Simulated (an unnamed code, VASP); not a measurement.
# One calculation of AlPt2, two programs

```
Al Pt
1.0
     0.00000    2.91050    2.91050
     2.91050    0.00000    2.91050
     2.91050    2.91050    0.00000
Al Pt
1 2
Direct
  0.00000 0.00000 0.00000
  0.25000 0.25000 0.25000
  0.75000 0.75000 0.75000
```

Alike in both runs: task relaxation of cell and atoms; functional PBE; k mesh 14 × 14 × 14; occupations gaussian, width 0.1 eV; no spin polarisation.

```csv
,VASP,unnamed code
version,VASP 6.6.1,unnamed code
potentials or method,"VASP PAW PBE potentials, release 64 (Al, Pt)","scalar-relativistic, plane waves, PAW"
plane-wave cutoff (eV),500,420
valence electrons in the cell,23,39
```

The unnamed code gave:

* gap on the k mesh at the Fermi level, each at its own relaxed structure (eV): none
* relaxed volume (Å³/atom): 16.46
* relaxed length of the cell vector where the two differ most in proportion (Å): 4.118

Task: What did VASP give for the same quantities?

Result: gap on the k mesh at the Fermi level, each at its own relaxed structure (eV): none; relaxed volume (Å³/atom): 16.45; relaxed length of the cell vector where the two differ most in proportion (Å): 4.117.

A gap of «none» marks a metal or a gap that the smearing closes. VASP's potentials hold 23 valence electrons a cell and the unnamed code's 39, so a difference there can come from the potentials and not from the codes.

Spin-orbit coupling is off throughout.

How long it took:

|  | VASP | unnamed code |
| --- | --- | --- |
| wall time | not given | 17 s |
| run on | 1 core | 1 thread |
| processor | Intel Xeon (Emerald Rapids) | Arm Neoverse V2 |
| launch command | `mpirun -np 1 vasp_std > vasp.out` | `dft run input.yaml --threads 1 --pin off --max-ram 2560MiB --backend cpu --events-out ev --progress --plain --runs-dir out` |

Each run was timed once on a host shared with other jobs, which can slow it. The unnamed code's time covers its whole relaxation, of 4 steps. The unnamed code was a development build. These times show the scale of the cost.
